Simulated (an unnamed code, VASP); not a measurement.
## SnO2 in VASP and in the unnamed code

```
CELL_PARAMETERS angstrom
4.57015 0.00000 0.00000
0.00000 4.57015 0.00000
0.00000 0.00000 3.07208
ATOMIC_POSITIONS crystal
Sn 0.00000 0.00000 0.00000
Sn 0.50000 0.50000 0.50000
O 0.30360 0.30360 0.00000
O 0.19640 0.80360 0.50000
O 0.80360 0.19640 0.50000
O 0.69640 0.69640 0.00000
```

Change from the starting cell: hydrostatic strain -4.0%.

Alike in both runs: task single point; functional r2SCAN; k mesh 6 × 6 × 8; no spin polarisation.

|  | VASP | unnamed code |
| --- | --- | --- |
| version | VASP 6.6.1 | unnamed code |
| potentials or method | VASP PAW PBE potentials, release 64 (Sn_d, O) | plane waves, PAW |
| plane-wave cutoff (eV) | 520 | 500 |
| occupations | gaussian, width 0.01 eV | fixed |
| valence electrons in the cell | 52 | 52 |

The unnamed code gave:

| Item | Value |
| --- | --- |
| gap on the k mesh at the Fermi level (eV) | 3.29 |
| pressure (GPa) | 34.6 |
| traceless stress, the component that is largest in VASP (GPa) | 4.77 |
| rms of the force components (eV/Å) | 0.002 |

Problem. Which values does VASP return?

Solution. gap on the k mesh at the Fermi level (eV): 3.34; pressure (GPa): 36.5; traceless stress, the component that is largest in VASP (GPa): 5.17; rms of the force components (eV/Å): 0.010.

VASP's potentials were made for PBE, not for r2SCAN. Atom by atom the forces differ by 0.012 eV/Å (rms over components). Both programs put the cell under a high pressure, so it lies far from rest at this level.

Run times:

|  | VASP | unnamed code |
| --- | --- | --- |
| wall time | not given | 6.4 s |
| run on | 1 core | 2 threads |
| processor | Intel Xeon 6975P-C (Granite Rapids) | AMD EPYC 7R13 (Zen 3) |
| launch command | `mpirun -np 1 vasp_std > vasp.out` | `dft run input.yaml --threads 2 --pin off --max-ram 20275MiB --backend cpu --events-out ev --progress --plain --runs-dir out` |

Each time is that of a single run on a host shared with other jobs, which can slow it. A run may also have computed things that aren't shown. The unnamed code was a development build.
